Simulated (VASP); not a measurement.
Here is a VASP 6.6.1 calculation.

File INCAR:

```
SYSTEM = Ge2Sb2Te5
ALGO = Normal
EDIFF = 1E-7
ENCUT = 520
GGA = PE
ISIF = 2
ISMEAR = 0
LASPH = .TRUE.
LCHARG = .TRUE.
LELF = .TRUE.
LREAL = .FALSE.
LVHAR = .TRUE.
LWAVE = .FALSE.
NBANDS = 44
NELM = 100
PREC = Accurate
SIGMA = 0.05
```

KPOINTS

```
k-points
0
G
  9 9 2
  0 0 0
```

Contents of POSCAR:

```
Ge2Sb2Te5
1.0
    4.2940644248      0.0000000000      0.0000000000
   -2.1470322124      3.7187688774      0.0000000000
    0.0000000000      0.0000000000     17.1013460000
Ge Sb Te
2 2 5
Direct
    0.3333333300      0.6666666700      0.8971050000
    0.6666666700      0.3333333300      0.1028950000
    0.0000000000      0.0000000000      0.6799320000
    0.0000000000      0.0000000000      0.3200680000
    0.0000000000      0.0000000000      0.0000000000
    0.6666666700      0.3333333300      0.7984580000
    0.3333333300      0.6666666700      0.2015420000
    0.3333333300      0.6666666700      0.5801080000
    0.6666666700      0.3333333300      0.4198920000
```

Potentials or basis: VASP PAW PBE potentials, release 64 (Ge_d, Sb, Te).

Run with:

```console
$ cat potpaw_PBE.64/Ge_d/POTCAR potpaw_PBE.64/Sb/POTCAR potpaw_PBE.64/Te/POTCAR > POTCAR
$ mpirun -np 1 vasp_std > vasp.out
```

**Question.** Estimate the largest force.

**Answer.** 0.098 eV/Å.

**Question.** Predict the band gap on the k mesh.

**Answer.** 0.27 eV.

**Question.** What does it give for the pressure?

**Answer.** 0.3 GPa.

Forces on the atoms (eV/Å):
```
Ge   0.000  0.000  0.096
Ge   0.000  0.000 -0.096
Sb   0.000  0.000  0.098
Sb   0.000  0.000 -0.098
Te   0.000  0.000  0.000
Te   0.000  0.000  0.022
Te   0.000  0.000 -0.022
Te   0.000  0.000  0.019
Te   0.000  0.000 -0.019
```

Caveat: spin-orbit coupling is left out, which moves the levels of the heavy elements. A k mesh can miss the band edges.

The PBE single point behind this (9 atoms in its input) took 7.8 min of wall time on one MPI rank of Intel Xeon Platinum 8488C (Sapphire Rapids). The host was shared with other jobs.
